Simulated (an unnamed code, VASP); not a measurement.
WC: VASP beside the unnamed code

File INCAR:

```
  PREC = Accurate
  ENCUT = 520
  EDIFF = 1E-6
  ISMEAR = -1
  SIGMA = 0.1298
  LREAL = False
  LASPH = True
  NELM = 150
  ALGO = Normal
  ISIF = 2
  LWAVE = False
  LCHARG = False
  ISPIN = 2
  MAGMOM = 0 0 0 0
  LORBIT = 11
  LMAXMIX = 4
  LDAU = True
  LDAUTYPE = 2
  LDAUL = 2 -1
  LDAUU = 1.28 0
  LDAUJ = 0 0
  LDAUPRINT = 1
  GGA = PS
  ISYM = 0
  NBANDS = 30
```

The input KPOINTS:

```
Automatic mesh
0
Gamma
  7 7 7
```

POSCAR

```
WC
1.0
   -2.8958430700      0.0000000000     -2.8279795600
    1.4479215400     -2.5078716600      0.0000000000
   -2.8958430700      0.0000000000      2.8279795600
W C
2 2
Direct
    0.0000000000      0.0000000000      0.0000000000
    0.5000000000      0.0000000000      0.5000000000
    0.9166650000      0.6666700000      0.4166650000
    0.4166650000      0.6666700000      0.9166650000
```

Input for the unnamed code:

```yaml
crystal:
  lattice:
    - [2.89584307, 0.0, 2.82797956]
    - [-1.44792154, 2.50787166, 0.0]
    - [2.89584307, 0.0, -2.82797956]
  atoms:
    - { symbol: W, position: [0.0, 0.0, 0.0] }
    - { symbol: W, position: [0.5, 0.0, 0.5] }
    - { symbol: C, position: [0.083335, 0.33333, 0.583335] }
    - { symbol: C, position: [0.583335, 0.33333, 0.083335] }
  symmetry: { detect: false, time_reversal: true }
kpoints:
  mp_grid: { grid: [7, 7, 7], shift: [0, 0, 0] }
  band_path:
    path:
      - [0.0, 0.0, 0.0]
      - [0.50000007, 1.0e-07, 0.50000007]
      - [0.33333338, 0.33333338, 0.33333338]
      - [0.0, 0.0, 0.0]
      - [0.5, 0.0, -0.5]
      - [1.00000007, 1.0e-07, 7.0e-08]
      - [0.83333338, 0.33333338, -0.16666662]
      - [0.5, 0.0, -0.5]
      - [1.00000007, 1.0e-07, 7.0e-08]
      - [0.50000007, 1.0e-07, 0.50000007]
      - [0.83333338, 0.33333338, -0.16666662]
    npoints: 6
magnetization:
  spin_polarized: true
scf:
  occupations: { method: fermi_dirac, width: 0.1298 }
  lower_state_search: "off"
  max_iter: 200
hamiltonian:
  pseudopotentials: { kind: paw }
  xc: pbesol
  hubbard:
    projectors: all-electron-ortho-atomic
    sites: [{ species: W, l: d, u_eff: 1.28 }]
basis:
  ecutwfc: 420
  fft_grid_basis: typed
output:
  forces: true
  stress: true
  eigenvalues: true
  bader: true
  populations: true
  elf: true
  write_potential: true
  volumetric_format: npy
  dos:
    e_range: [-12, 8]
    de: 0.05
    projected: { site_lists: { C: [C], W: [W] } }
checkpoint:
  read: saved_state
```

Alike in both runs: task single point; functional PBEsol; k mesh 7 × 7 × 7; occupations fermi-dirac, width 0.1298 eV; collinear spin; Hubbard terms W d U = 1.28 eV.

|  | VASP | unnamed code |
| --- | --- | --- |
| version | VASP 6.6.1 | unnamed code |
| potentials or method | VASP PAW PBE potentials, release 64 (W_sv, C) | PAW plane waves |
| plane-wave cutoff (eV) | 520 | 420 |
| valence electrons in the cell | 36 | 36 |

|  | VASP | unnamed code | unnamed code less VASP |
| --- | --- | --- | --- |
| pressure (GPa) | 4.8 | 0.9 | -3.88 |

VASP's potentials were made for PBE, not for PBEsol. The programs project onto different local orbitals, so the same U acts differently, and such runs can settle in different states. The unnamed code's warnings: filled band counts differ across k points, no starting moments, stability check not made.

Spin-orbit coupling is off throughout.
